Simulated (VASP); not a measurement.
A run of VASP 6.6.1 is set up as follows.

Contents of POSCAR:

```
HfCl4
1.0
   14.0000000000      0.0000000000      0.0000000000
    0.0000000000     14.3000000000      0.0000000000
    0.0000000000      0.0000000000     14.6000000000
Hf Cl
1 4
Direct
    0.4614900000      0.5001100000      0.5519800000
    0.4609400000      0.4992400000      0.3936700000
    0.6172600000      0.4999200000      0.6044900000
    0.3843300000      0.6326200000      0.6041900000
    0.3830900000      0.3689000000      0.6057500000
```

INCAR.step1

```
  PREC = Accurate
  ENCUT = 520
  EDIFF = 1E-5
  ISMEAR = -1
  SIGMA = 0.01
  LREAL = F
  LASPH = T
  NELM = 60
  ALGO = Normal
  ISIF = 2
  LWAVE = T
  LCHARG = F
  NBANDS = 27
  GGA = PE
```

Contents of INCAR.step2:

```
  PREC = Accurate
  ENCUT = 520
  EDIFF = 1E-6
  ISMEAR = -1
  SIGMA = 0.01
  LREAL = F
  LASPH = T
  NELM = 60
  ALGO = Normal
  ISIF = 2
  LWAVE = F
  LCHARG = F
  GGA = PE
  LHFCALC = T
  HFSCREEN = 0.2079
  PRECFOCK = Fast
  IVDW = 12
  VDW_S6 = 1.0
  VDW_S8 = 2.31
  VDW_A1 = 0.383
  VDW_A2 = 5.685
  NBANDS = 27
  ISTART = 1
```

KPOINTS

```
Automatic mesh
0
Gamma
  1 1 1
```

Potentials or basis: VASP PAW PBE potentials, release 64 (Hf_pv, Cl).

Command:

```bash
$ cat potpaw_PBE.64/Hf_pv/POTCAR potpaw_PBE.64/Cl/POTCAR > POTCAR
$ cp INCAR.step1 INCAR
$ mpirun -np 2 vasp_gam > vasp.out
$ cp INCAR.step2 INCAR
$ mpirun -np 2 vasp_gam > vasp.out
```

**Question.** Predict the dispersion energy per atom.

**Answer.** -0.039 eV.

**Question.** Estimate the gap between the frontier levels.

**Answer.** 6.71 eV.

**Question.** Predict the largest force.

**Answer.** 0.356 eV/Å.

Forces in eV/Å, atoms in the order of the input:
```
Hf   0.002 -0.002  0.002
Cl   0.003  0.001  0.352
Cl  -0.335 -0.001 -0.120
Cl   0.161 -0.281 -0.114
Cl   0.169  0.284 -0.120
```

Caveat: the PAW data sets were made with another functional, which shifts forces and pressure a little; spin-orbit coupling is left out, which moves the levels of the heavy elements.

Timing: the HSE06+D3(BJ) single point behind this (5 atoms in its input) took 5.8 min of wall time on 2 MPI ranks of Intel Xeon Platinum 8375C (Ice Lake). The host was shared with other jobs.
